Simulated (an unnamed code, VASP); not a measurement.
## Two plane-wave programs on Sb

```xyz
1
Lattice="-1.9129 1.9129 1.9129 1.9129 -1.9129 1.9129 1.9129 1.9129 -1.9129" Properties=species:S:1:pos:R:3 pbc="T T T"
Sb    0.0000    0.0000    0.0000
```

Alike in both runs: task relaxation of cell and atoms; functional PBE; k mesh 15 × 15 × 15; occupations fermi-dirac, width 0.05 eV; non-collinear spin, spin-orbit coupling.

|  | VASP | unnamed code |
| --- | --- | --- |
| version | VASP 6.6.1 | unnamed code |
| potentials or method | VASP PAW PBE potentials, release 64 (Sb) | PAW with the unnamed code's default frozen-core files, fully relativistic files with spin-orbit coupling |
| plane-wave cutoff (eV) | 600 | 420 |
| valence electrons in the cell | 5 | 15 |

VASP gave:

| Quantity | Value |
| --- | --- |
| relaxed volume (Å³/atom) | 27.18 |
| relaxed length of the cell vector where the two differ most in proportion (Å) | 3.281 |

Q: Estimate the unnamed code's values.

A: Relaxed volume (Å³/atom): 27.25; relaxed length of the cell vector where the two differ most in proportion (Å): 3.284.

VASP's potentials hold 5 valence electrons a cell and the unnamed code's 15, so a difference there can come from the potentials and not from the codes.

Cost of the runs:

- unnamed code: 11 s of wall time on 2 threads of an Intel Xeon Platinum 8488C (Sapphire Rapids), started by `dft run input.yaml --threads 2 --pin off --max-ram 5120MiB --backend cpu --events-out ev --progress --plain --runs-dir out`.

Each run was timed once on a shared host, so it is rough. The unnamed code's time covers its whole relaxation, of 4 steps. The unnamed code was a development build. These times show the scale of the cost.
